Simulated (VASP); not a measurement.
Here is a VASP 6.6.1 calculation.

POSCAR

```
BN
1.0
    1.2511217832      0.7223354983      3.3729344033
   -1.2511217832      0.7223354983      3.3729344033
    0.0000000000     -1.4446709966      3.3729344033
N B
1 1
Direct
    0.6672382000      0.6672382000      0.6672382000
    0.0003288000      0.0003288000      0.0003288000
```

Contents of INCAR.step1:

```
  PREC = Accurate
  ENCUT = 520
  EDIFF = 1E-5
  ISMEAR = -1
  SIGMA = 0.05
  LREAL = False
  LASPH = True
  NELM = 80
  ALGO = Normal
  ISIF = 2
  LWAVE = True
  LCHARG = False
  NBANDS = 11
  GGA = PE
```

The input INCAR.step2:

```
  PREC = Accurate
  ENCUT = 520
  EDIFF = 1E-7
  ISMEAR = -1
  SIGMA = 0.05
  LREAL = False
  LASPH = True
  NELM = 80
  ALGO = Normal
  ISIF = 2
  LWAVE = False
  LCHARG = False
  GGA = PE
  LHFCALC = True
  AEXX = 0.25
  HFSCREEN = 0.3
  PRECFOCK = Normal
  NBANDS = 11
  ISTART = 1
```

Contents of KPOINTS:

```
regular mesh
0
Gamma
  6 6 6
```

Potentials or basis: VASP PAW PBE potentials, release 64 (N, B).

Command:

```bash
$ cat potpaw_PBE.64/N/POTCAR potpaw_PBE.64/B/POTCAR > POTCAR
$ cp INCAR.step1 INCAR
$ mpirun -np 1 vasp_std > vasp.out
$ cp INCAR.step2 INCAR
$ mpirun -np 1 vasp_std > vasp.out
```

(1) Estimate the largest force.

(2) Estimate the band gap on the k mesh.

(3) Estimate the pressure.

Results:

(1) 0.006 eV/Å.

(2) 5.31 eV (least direct gap 5.85 eV).

(3) -1.1 GPa.

Caveat: the k points lie up to 0.49 Å⁻¹ apart; the PAW data sets were made with another functional, which shifts forces and pressure a little.

Timing: the VASP run behind this (2 atoms in its input) took 26 min (wall time) on one MPI rank of Intel Xeon Platinum 8259CL (Skylake/Cascade Lake). The host was shared with other jobs, which can slow a run.
